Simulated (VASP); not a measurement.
A run of VASP 6.6.1:

INCAR

```
SYSTEM = W
PREC = Accurate
ENCUT = 500
EDIFF = 1E-6
ISMEAR = 0
SIGMA = 0.15
LREAL = .FALSE.
LASPH = .TRUE.
NELM = 120
ALGO = Normal
ISIF = 2
LWAVE = .FALSE.
LCHARG = .FALSE.
GGA = PE
NBANDS = 66
GGA_COMPAT = .FALSE.
```

KPOINTS

```
Automatic mesh
0
Gamma
  10 10 10
  0.5 0.5 0.5
```

File POSCAR:

```
W
1.0
    3.1946000000      3.1946000000     -3.1946000000
   -3.1946000000     -3.1946000000     -3.1946000000
   -3.1946000000      3.1946000000      3.1946000000
W
8
Direct
    0.0000000000      0.5000000000      0.0000000000
    0.5000000000      0.5000000000      0.0000000000
    0.0000000000      0.5000000000      0.5000000000
    0.5000000000      0.5000000000      0.5000000000
    0.0000000000      0.0000000000      0.0000000000
    0.5000000000      0.0000000000      0.0000000000
    0.0000000000      0.0000000000      0.5000000000
    0.5000000000      0.0000000000      0.5000000000
```

Potentials or basis: VASP PAW PBE potentials, release 64 (W_sv).

Command:

```console
$ cat potpaw_PBE.64/W_sv/POTCAR > POTCAR
$ mpirun -np 1 vasp_std > vasp.out
```

Hardware: 1 thread of Oxide Virtual Turin-like Processor, on a shared host.

Q: How long does it take, and how much memory?

A: Run time: 5.7 min on 1 thread of Oxide Virtual Turin-like Processor, with other jobs on the host, peak memory 0.34 GiB. Counts: scf iterations 14, k points 44.
